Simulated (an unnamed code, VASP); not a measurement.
Two plane-wave programs on Al2GaN3

The input INCAR:

```
SYSTEM = Al2GaN3
ALGO = Normal
EDIFF = 1E-6
EDIFFG = -0.005
ENCUT = 600
GGA = PS
IBRION = 2
ISIF = 3
ISMEAR = 0
KPAR = 4
LASPH = .True.
LCHARG = .False.
LREAL = .False.
LWAVE = .False.
NELM = 80
NSW = 100
PREC = Accurate
SIGMA = 0.02
```

Contents of KPOINTS:

```
k-points
0
Gamma
  8 8 4
  0 0 0
```

The input POSCAR:

```
Al2GaN3
1.0
    5.7394230340     -1.5660793800      0.0000000000
    5.7394230340      1.5660793800      0.0000000000
   -1.8961006863      0.0000000000      7.1678385998
Al Ga N
4 2 6
Direct
    0.9440972300      0.9440972300      0.3892893100
    0.8889286400      0.8889286400      0.7766388100
    0.2229334800      0.2229334800      0.4444025000
    0.5540633900      0.5540633900      0.1133144200
    0.2773526900      0.2773526900      0.0578216000
    0.6095714000      0.6095714000      0.7216491900
    0.1474265000      0.1474265000      0.1851942100
    0.4813449300      0.4813449300      0.8528668400
    0.8182437600      0.8182437600      0.5148964600
    0.7647922800      0.7647922800      0.9012468200
    0.0950408400      0.0950408400      0.5636891900
    0.4315698600      0.4315698600      0.2437916400
```

Input for the unnamed code:

```yaml
crystal:
  lattice:
    - [5.739423034, -1.56607938, 0.0]
    - [5.739423034, 1.56607938, 0.0]
    - [-1.8961006863, 0.0, 7.1678385998]
  atoms:
    - { symbol: Al, position: [0.94409723, 0.94409723, 0.38928931] }
    - { symbol: Al, position: [0.88892864, 0.88892864, 0.77663881] }
    - { symbol: Al, position: [0.22293348, 0.22293348, 0.4444025] }
    - { symbol: Al, position: [0.55406339, 0.55406339, 0.11331442] }
    - { symbol: Ga, position: [0.27735269, 0.27735269, 0.0578216] }
    - { symbol: Ga, position: [0.6095714, 0.6095714, 0.72164919] }
    - { symbol: "N", position: [0.1474265, 0.1474265, 0.18519421] }
    - { symbol: "N", position: [0.48134493, 0.48134493, 0.85286684] }
    - { symbol: "N", position: [0.81824376, 0.81824376, 0.51489646] }
    - { symbol: "N", position: [0.76479228, 0.76479228, 0.90124682] }
    - { symbol: "N", position: [0.09504084, 0.09504084, 0.56368919] }
    - { symbol: "N", position: [0.43156986, 0.43156986, 0.24379164] }
basis:
  ecutwfc: 420
kpoints:
  mp_grid: { grid: [8, 8, 4] }
hamiltonian:
  xc: pbesol
scf:
  occupations: { method: gaussian, width: 0.02 }
output:
  forces: true
  stress: true
  eigenvalues: true
  write_density: true
  write_potential: true
  elf: true
  volumetric_format: npy
relax:
  adjacent_minimum: "off"
  f_tol: 0.005
  max_steps: 80
  cell: { stress_tol: 0.05 }
```

Alike in both runs: task relaxation of cell and atoms; functional PBEsol; k mesh 8 × 8 × 4; occupations gaussian, width 0.02 eV; no spin polarisation.

```csv
,VASP,unnamed code
version,VASP 6.6.1,unnamed code
potentials or method,"VASP PAW PBE potentials, release 64 (Al, Ga_d, N)","scalar-relativistic, plane waves, PAW"
plane-wave cutoff (eV),600,420
valence electrons in the cell,68,68
```

The unnamed code gave:

```
gap on the k mesh at the Fermi level, each at its own relaxed structure (eV)  : 3.26
relaxed volume (Å³/atom)                                                      : 10.77
relaxed length of the cell vector where the two differ most in proportion (Å) : 7.422
```

Question: Which values does VASP return?

Answer: gap on the k mesh at the Fermi level, each at its own relaxed structure (eV): 3.28; relaxed volume (Å³/atom): 10.76; relaxed length of the cell vector where the two differ most in proportion (Å): 7.419.

VASP's potentials were made for PBE, not for PBEsol.

Run times:

- unnamed code: 116 s of wall time on 2 threads of an Arm Neoverse V1, started by `dft run input.yaml --threads 2 --pin off --max-ram 5120MiB --backend cpu --events-out ev --progress --plain --runs-dir out`.

Each time is that of a single run on a host shared with other jobs, which can slow it. The unnamed code's time covers its whole relaxation, of 4 steps. The unnamed code was a development build. These times show the scale of the cost.
